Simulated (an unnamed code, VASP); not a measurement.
# InSb: VASP beside the unnamed code

File POSCAR:

```
InSb
1.0
   -2.9029705938      2.9029705938      1.5849190154
    2.9029705938     -2.9029705938      1.5849190154
    2.9029705938      2.9029705938     -1.5849190154
In Sb
1 1
Direct
    0.7500000000      0.2500000000      0.5000000000
    0.0000000000      0.0000000000      0.0000000000
```

Contents of INCAR.step1:

```
SYSTEM = InSb
  PREC = Accurate
  ENCUT = 550
  ISMEAR = 0
  SIGMA = 0.1
  LREAL = .False.
  LASPH = .True.
  NELM = 120
  NBANDS = 16
  GGA = PE
  ALGO = Normal
  EDIFF = 1E-5
  LWAVE = .True.
  LCHARG = .False.
  GGA_COMPAT = .False.
```

File INCAR.step2:

```
SYSTEM = InSb
  PREC = Accurate
  ENCUT = 550
  EDIFF = 1E-6
  ISMEAR = 0
  SIGMA = 0.1
  LREAL = .False.
  LASPH = .True.
  NELM = 120
  ALGO = Normal
  ISIF = 2
  LWAVE = .False.
  LCHARG = .False.
  METAGGA = R2SCAN
  LMIXTAU = .True.
  NBANDS = 16
  ISTART = 1
  GGA_COMPAT = .False.
```

Contents of KPOINTS:

```
regular mesh
0
Gamma
  14 14 14
  0 0 0
```

Input for the unnamed code:

```yaml
crystal:
  lattice:
    - [-2.9029705994, 2.9029705994, 1.5849190146]
    - [2.9029705994, -2.9029705994, 1.5849190146]
    - [2.9029705994, 2.9029705994, -1.5849190146]
  atoms:
    - { symbol: In, position: [0.75, 0.25, 0.5] }
    - { symbol: Sb, position: [0.0, 0.0, 0.0] }
basis:
  ecutwfc: 500
kpoints:
  mp_grid: { grid: [14, 14, 14] }
hamiltonian:
  xc: r2scan
  pseudopotentials: { kind: paw, paw: { folder: soft_1 } }
scf:
  occupations: { method: gaussian, width: 0.1 }
output:
  forces: true
  stress: true
  eigenvalues: true
```

Alike in both runs: task single point; functional r2SCAN; k mesh 14 × 14 × 14; occupations gaussian, width 0.1 eV; no spin polarisation.

```csv
,VASP,unnamed code
version,VASP 6.6.1,unnamed code
potentials or method,"VASP PAW PBE potentials, release 64 (In_d, Sb)","scalar-relativistic, plane waves, PAW"
plane-wave cutoff (eV),550,500
valence electrons in the cell,18,28
```

VASP gave:

| Item | Value |
| --- | --- |
| gap on the k mesh at the Fermi level (eV) | none |
| pressure (GPa) | 1.8 |
| traceless stress, the component that is largest in VASP (GPa) | 0.25 |

Question: What did the unnamed code give for the same quantities?

Answer: gap on the k mesh at the Fermi level (eV): none; pressure (GPa): 1.8; traceless stress, the component that is largest in VASP (GPa): 0.26.

VASP's potentials were made for PBE, not for r2SCAN. A gap of «none» marks a metal or a gap that the smearing closes. VASP's potentials hold 18 valence electrons a cell and the unnamed code's 28, so a difference there can come from the potentials and not from the codes.

Spin-orbit coupling is off throughout.

How long it took:

|  | VASP | unnamed code |
| --- | --- | --- |
| wall time | not given | 22 s |
| run on | 1 core | 2 threads |
| processor | virtual AMD Turin | AMD EPYC 7R43 (Zen 3) |
| launch command | `mpirun -np 1 vasp_std > vasp.out` | `dft run input.yaml --threads 2 --pin off --max-ram 5120MiB --backend cpu --events-out ev --progress --plain --runs-dir out` |

Each run was timed once on a shared host, so it is rough. A run may also have computed things that aren't shown. The unnamed code was a development build. These times show the scale of the cost.
